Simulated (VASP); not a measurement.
# W (a cell with a defect) in VASP: single point with PBEsol

Aim: the single point of W (a cell with a defect) with PBEsol.

All numbers are computed with VASP 6.6.1; they aren't measurements. Logs are shortened: lines on timing, memory, paths and dates and some standing lists are left out, and cuts for length are marked.

### 1 The cell of the first run

The cell holds a defect, 15 atoms: a = 6.320 Å, b = 6.320 Å, c = 6.320 Å, α = 90.00°, β = 90.00°, γ = 90.00°.

### 2 Single point, PBEsol

Input file INCAR:

```
  PREC = Accurate
  ENCUT = 520
  EDIFF = 1E-7
  ISMEAR = 0
  SIGMA = 0.15
  LREAL = Auto
  LASPH = T
  NELM = 60
  ALGO = Normal
  ISIF = 2
  LWAVE = F
  LCHARG = T
  GGA = PS
  LELF = T
  LVHAR = T
  NBANDS = 118
```

Input file KPOINTS:

```
Automatic mesh
0
Gamma
  3 3 3
```

Input file POSCAR:

```
W
1.0
    6.3200000000      0.0000000000      0.0000000000
    0.0000000000      6.3200000000      0.0000000000
    0.0000000000      0.0000000000      6.3200000000
W
15
Direct
    0.5032613924     -0.0031272152     -0.0031406646
   -0.0056792722      0.5060050633     -0.0031884494
   -0.0056805380     -0.0031662975      0.5059686709
    0.2101537975      0.2127712025      0.2127291139
    0.4971039557      0.4997117089      0.0010238924
    0.4970944620      0.0010585443      0.4996835443
    0.7441669304      0.2543148734      0.2543121835
   -0.0014545886      0.4996066456      0.4995773734
    0.2516996835      0.7468370253      0.2541137658
    0.2517395570      0.2541628165      0.7467656646
    0.4966321203      0.4991810127      0.4991566456
    0.7519322785      0.7545169304      0.2510851266
    0.7519724684      0.2510628165      0.7545262658
    0.2486313291      0.7543821203      0.7543368671
    0.7528496835      0.7552789557      0.7552767405
```

Potentials or basis: VASP PAW PBE potentials, release 64 (W_sv).

Launch:

```sh
> cat potpaw_PBE.64/W_sv/POTCAR > POTCAR
> mpirun -np 1 vasp_std > vasp.out
```

OUTCAR:

```text
PREC = Accurate
   ENCUT = 520
   EDIFF = 1E-7
   ISMEAR = 0
   LREAL = Auto
   LASPH = T
   NELM = 60
   ISIF = 2
   GGA = PS

 ion  position               nearest neighbor table
   1  0.503  0.997  0.997-  15 2.67   4 2.67  14 2.70  13 2.72  12 2.72   7 2.76   9 2.77  10 2.77
                             5 3.14   6 3.14   6 3.18   5 3.18
   2  0.994  0.506  0.997-  15 2.67   4 2.68  13 2.70  14 2.72  12 2.72   9 2.76  10 2.77   7 2.77
                             5 3.14   8 3.14   8 3.18   5 3.18
   3  0.994  0.997  0.506-  15 2.67   4 2.68  12 2.70  14 2.72  13 2.72  10 2.76   9 2.77   7 2.77
                             6 3.14   8 3.14   8 3.18   6 3.18
   4  0.210  0.213  0.213-   1 2.67   2 2.68   3 2.68   8 2.89   5 2.89   6 2.89   9 2.97  10 2.97
                             7 2.97  11 3.14   7 3.40  10 3.40   9 3.40
   5  0.497  0.500  0.001-  10 2.72   9 2.72   7 2.72  14 2.74  13 2.74  15 2.76  12 2.77   4 2.89
                             1 3.14   2 3.14  11 3.15  11 3.17   2 3.18   1 3.18
   6  0.497  0.001  0.500-   9 2.72  10 2.72   7 2.72  14 2.74  12 2.74  15 2.76  13 2.77   4 2.89
                             1 3.14   3 3.14  11 3.15  11 3.17   3 3.18   1 3.18
   7  0.744  0.254  0.254-  11 2.69   8 2.72   6 2.72   5 2.72   1 2.76   3 2.77   2 2.77   4 2.97
                            13 3.16  12 3.16  12 3.16  13 3.16   4 3.40
   8  0.999  0.500  0.500-   7 2.72  10 2.72   9 2.72  12 2.74  13 2.74  15 2.76  14 2.77   4 2.89
                             3 3.14   2 3.14  11 3.15  11 3.17   2 3.18   3 3.18
   9  0.252  0.747  0.254-  11 2.69   6 2.72   5 2.72   8 2.72   2 2.76   1 2.77   3 2.77   4 2.97
                            12 3.16  14 3.16  14 3.16  12 3.16   4 3.40
  10  0.252  0.254  0.747-  11 2.69   5 2.72   6 2.72   8 2.72   3 2.76   1 2.77   2 2.77   4 2.97
                            13 3.16  14 3.16  14 3.16  13 3.16   4 3.40
  11  0.497  0.499  0.499-   7 2.69  10 2.69   9 2.69  14 2.77  12 2.77  13 2.77  15 2.80   4 3.14
                             8 3.15   6 3.15   5 3.15   5 3.17   6 3.17   8 3.17
  12  0.752  0.755  0.251-   3 2.70   2 2.72   1 2.72   6 2.74   8 2.74  11 2.77   5 2.77  15 3.13
                             9 3.16   7 3.16   7 3.16   9 3.16  15 3.19
  13  0.752  0.251  0.755-   2 2.70   3 2.72   1 2.72   5 2.74   8 2.74  11 2.77   6 2.77  15 3.13
                            10 3.16   7 3.16   7 3.16  10 3.16  15 3.19
  14  0.249  0.754  0.754-   1 2.70   3 2.72   2 2.72   6 2.74   5 2.74  11 2.77   8 2.77  15 3.13
                             9 3.16  10 3.16  10 3.16   9 3.16  15 3.19
  15  0.753  0.755  0.755-   2 2.67   3 2.67   1 2.67   5 2.76   8 2.76   6 2.76  11 2.80  14 3.13
                            13 3.13  12 3.13  12 3.19  13 3.19  14 3.19

  LATTYP: Found a simple cubic cell.
 ALAT       =     6.3200000000

  Lattice vectors:

 A1 = (   6.3200000000,   0.0000000000,   0.0000000000)
 A2 = (   0.0000000000,   6.3200000000,   0.0000000000)
 A3 = (   0.0000000000,   0.0000000000,   6.3200000000)

Analysis of symmetry for initial positions (statically):
=====================================================================
 Subroutine PRICEL returns:
 Original cell was already a primitive cell.

 Routine SETGRP: Setting up the symmetry group for a
 simple cubic supercell.

 Subroutine GETGRP returns: Found  1 space group operations
 (whereof  1 operations were pure point group operations)
 out of a pool of 48 trial point group operations.

The static configuration has the point symmetry C_1 .

Analysis of symmetry for dynamics (positions and initial velocities):
=====================================================================
 Subroutine PRICEL returns:
 Original cell was already a primitive cell.

 Routine SETGRP: Setting up the symmetry group for a
 simple cubic supercell.

 Subroutine GETGRP returns: Found  1 space group operations
 (whereof  1 operations were pure point group operations)
 out of a pool of 48 trial point group operations.

The dynamic configuration has the point symmetry C_1 .

 Subroutine INISYM returns: Found  1 space group operations
 (whereof  1 operations are pure point group operations),
 and found     1 'primitive' translations

----------------------------------------------------------------------------------------

                                     Primitive cell

  volume of cell :     252.4360

  direct lattice vectors                    reciprocal lattice vectors
     6.320000000  0.000000000  0.000000000     0.158227848  0.000000000  0.000000000
     0.000000000  6.320000000  0.000000000     0.000000000  0.158227848  0.000000000
     0.000000000  0.000000000  6.320000000     0.000000000  0.000000000  0.158227848

[... 69 lines left out ...]
  0.000000  0.000000  0.333333      2.000000
  0.333333  0.333333  0.000000      2.000000
  0.000000  0.333333  0.333333      2.000000
  0.333333  0.000000  0.333333      2.000000
 -0.333333  0.333333  0.000000      2.000000
 -0.333333  0.000000  0.333333      2.000000
  0.000000 -0.333333  0.333333      2.000000
  0.333333  0.333333  0.333333      2.000000
 -0.333333  0.333333  0.333333      2.000000
 -0.333333 -0.333333  0.333333      2.000000
  0.333333 -0.333333  0.333333      2.000000
   k-points           NKPTS =     14   k-points in BZ     NKDIM =     14   number of bands    NBANDS=    118
   number of dos      NEDOS =    301   number of ions     NIONS =     15
   total plane-waves  NPLWV = 110592
   dimension x,y,z NGX =    48 NGY =   48 NGZ =   48
   dimension x,y,z NGXF=    96 NGYF=   96 NGZF=   96
   ions per type =              15
   NGX,Y,Z   is equivalent  to a cutoff of  12.63, 12.63, 12.63 a.u.
   NGXF,Y,Z  is equivalent  to a cutoff of  25.25, 25.25, 25.25 a.u.
 SYSTEM =  unknown system
   PREC   = accura    normal or accurate (medium, high low for compatibility)
   ISTART =      0    job   : 0-new  1-cont  2-samecut
   ICHARG =      2    charge: 1-file 2-atom 10-const
   ISPIN  =      1    spin polarized calculation?
   LNONCOLLINEAR =      F non collinear calculations
   LSORBIT =      F    spin-orbit coupling
   LASPH  =      T    aspherical Exc in radial PAW
   ENCUT  =  520.0 eV  38.22 Ry    6.18 a.u.  11.75 11.75 11.75*2*pi/ulx,y,z
   NELM   =     60;   NELMIN=  2; NELMDL= -5     # of ELM steps
   EDIFF  = 0.1E-06   stopping-criterion for ELM
   LREAL  =      T    real-space projection
   EDIFFG = 0.1E-05   stopping-criterion for IOM
   NSW    =      0    number of steps for IOM
   IBRION =     -1    ionic relax: 0-MD 1-quasi-New 2-CG
   NFREE  =      0    steps in history (QN), initial steepest desc. (CG)
   ISIF   =      2    stress and relaxation
   ISYM   =      2    0-nonsym 1-usesym 2-fastsym
   POTIM  = 0.5000    time-step for ionic-motion
   TEBEG  =    0.0;   TEEND  =   0.0 temperature during run
   PSTRESS=    0.0 pullay stress
   NELECT =     210.0000    total number of electrons
   NUPDOWN=      -1.0000    fix difference up-down
   EMIN   =  10.00;   EMAX   =-10.00  energy-range for DOS
   EFERMI =   0.00;   METHOD = LEGACY
   ISMEAR =     0;   SIGMA  =   0.15  broadening in eV -4-tet -1-fermi 0-gaus
   EFERMI_NEDOS =   21; number of points for ismear=-14 and -15
   IALGO  =     38    algorithm
   IMIX   =      4    mixing-type and parameters
     AMIX     =   0.40;   BMIX     =  1.00
     AMIX_MAG =   1.60;   BMIX_MAG =  1.00
  volume/ion in A,a.u.               =      16.83       113.57
  Fermi-wavevector in a.u.,A,eV,Ry     =   1.539681  2.909576 32.254225  2.370619
  Thomas-Fermi vector in A             =   2.645875
   LORBIT       =      0    0 simple, 1 ext, 2 COOP (PROOUT), +10 PAW based schemes
   GGA     = PS    functional components
   LHFCALC =     F    Hartree Fock is set to
   AEXX    =    0.0000 exact exchange contribution
   IVDW    =     0    specifies the selected vdW correction
   LEPSILON=     F    determine dielectric tensor
   LRPA    =     F    only Hartree local field effects (RPA)
 non-spin polarized calculation
 Gauss-broadening in eV      SIGMA  =   0.15
  energy-cutoff  :      520.00
  volume of cell :      252.44
 maximum number of plane-waves:      6859
   NGX = 23   NGY = 23   NGZ = 23

 number of electron     210.0000009 magnetization

 Free energy of the ion-electron system (eV)
  ---------------------------------------------------
  ext. energy  EPLUGINS =         0.00000000
  ---------------------------------------------------
  free energy    TOTEN  =      -202.78482697 eV

  energy without entropy =     -202.68929623  energy(sigma->0) =     -202.73706160

 E-fermi :  10.1012     XC(G=0): -13.3475

 val. band max:       10.0749633562   @ k =   0.0000   0.0000   0.0000
 cond. band min:      10.2020977732   @ k =   0.3333   0.0000   0.0000
 fundamental gap:      0.1271344170
 Fermi energy:        10.1011679384

 k-point     1 :       0.0000    0.0000    0.0000
  band No.  band energies     occupation
      1     -63.8721      2.00000
      2     -63.7579      2.00000
      3     -63.6961      2.00000
      4     -63.6954      2.00000
      5     -63.6725      2.00000
      6     -63.6725      2.00000
[... 1669 lines left out ...]
    116      12.3689      0.00000
    117      12.3744      0.00000
 [bands above 117 left out]

------------------------ aborting loop because EDIFF is reached ----------------------------------------

  FORCE on cell =-STRESS in cart. coord.  units (eV):
  Direction    XX          YY          ZZ          XY          YZ          ZX
  --------------------------------------------------------------------------------------
  -------------------------------------------------------------------------------------
  Total      -12.4121882    -12.3995578    -12.4028414     -1.9210039     -1.9062365     -1.9256574
  in kB      -78.7784983    -78.6983352    -78.7191756    -12.1923546    -12.0986283    -12.2218902
  external PRESSURE =     -78.7320030 kB  Pullay stress =       0.0000000 kB

 VOLUME and BASIS-vectors are now :
 -----------------------------------------------------------------------------
  energy-cutoff  :      520.00
  volume of cell :      252.44
      direct lattice vectors                 reciprocal lattice vectors
     6.320000000  0.000000000  0.000000000     0.158227848  0.000000000  0.000000000
     0.000000000  6.320000000  0.000000000     0.000000000  0.158227848  0.000000000
     0.000000000  0.000000000  6.320000000     0.000000000  0.000000000  0.158227848

 POSITION                                       TOTAL-FORCE (eV/Angst)
 -----------------------------------------------------------------------------------
      3.18061      6.30024      6.30015        -0.196414     -0.024503     -0.025595
      6.28411      3.19795      6.29985        -0.022565     -0.214273     -0.022849
      6.28410      6.29999      3.19772        -0.023051     -0.022699     -0.213502
      1.32817      1.34471      1.34445         1.210438      1.215214      1.214490
      3.14170      3.15818      0.00647        -0.078168     -0.087175     -0.080618
      3.14164      0.00669      3.15800        -0.076956     -0.081697     -0.086231
      4.70314      1.60727      1.60725        -0.060782     -0.124707     -0.126133
      6.31081      3.15751      3.15733        -0.084306     -0.079075     -0.078281
      1.59074      4.72001      1.60600        -0.123304     -0.065338     -0.113749
      1.59099      1.60631      4.71956        -0.125480     -0.114504     -0.062105
      3.13872      3.15482      3.15467        -0.061428     -0.064567     -0.065262
      4.75221      4.76855      1.58686        -0.116413     -0.116398     -0.100807
      4.75247      1.58672      4.76861        -0.117903     -0.098315     -0.117602
      1.57135      4.76770      4.76741        -0.103507     -0.112643     -0.111151
      4.75801      4.77336      4.77335        -0.020162     -0.009320     -0.010604
 -----------------------------------------------------------------------------------
    total drift:                                0.002788     -0.004571     -0.004263

  FREE ENERGIE OF THE ION-ELECTRON SYSTEM (eV)
  ---------------------------------------------------
  free  energy   TOTEN  =      -202.7848269725 eV

  energy  without entropy=     -202.6892962308  energy(sigma->0) =     -202.73706160
```

Run time: 13 min. Hardware: 1 thread of Intel Xeon (Emerald Rapids), shared host; peak memory 0.47 GiB.

Results:

* Free energy: -202.7848 eV
* Pressure: -7.9 GPa
* Largest force: 2.102 eV/Å
* Band gap on the k mesh: zero (bands 105 and 106 overlap by 0.17 eV)

Forces on the atoms (eV/Å):
```
W   -0.196 -0.025 -0.026
W   -0.023 -0.214 -0.023
W   -0.023 -0.023 -0.214
W    1.210  1.215  1.214
W   -0.078 -0.087 -0.081
W   -0.077 -0.082 -0.086
W   -0.061 -0.125 -0.126
W   -0.084 -0.079 -0.078
W   -0.123 -0.065 -0.114
W   -0.125 -0.115 -0.062
W   -0.061 -0.065 -0.065
W   -0.116 -0.116 -0.101
W   -0.118 -0.098 -0.118
W   -0.104 -0.113 -0.111
W   -0.020 -0.009 -0.011
```

Stress tensor (GPa, compression positive):
```
-7.88 -1.22 -1.22
-1.22 -7.87 -1.21
-1.22 -1.21 -7.87
```

Levels at points of the mesh, in eV from the Fermi level:
```tsv
k point	band 103	band 104	band 105	band 106	band 107	band 108
(0.00, 0.00, 0.00)	-0.06	-0.03	-0.03	0.87	0.87	1.10
```

Caveat: the PAW data sets were made with another functional, which shifts forces and pressure a little; spin-orbit coupling is left out, which moves the levels of the heavy elements.

The gap in the log of VASP goes by the Fermi energy; the results here count the filled bands.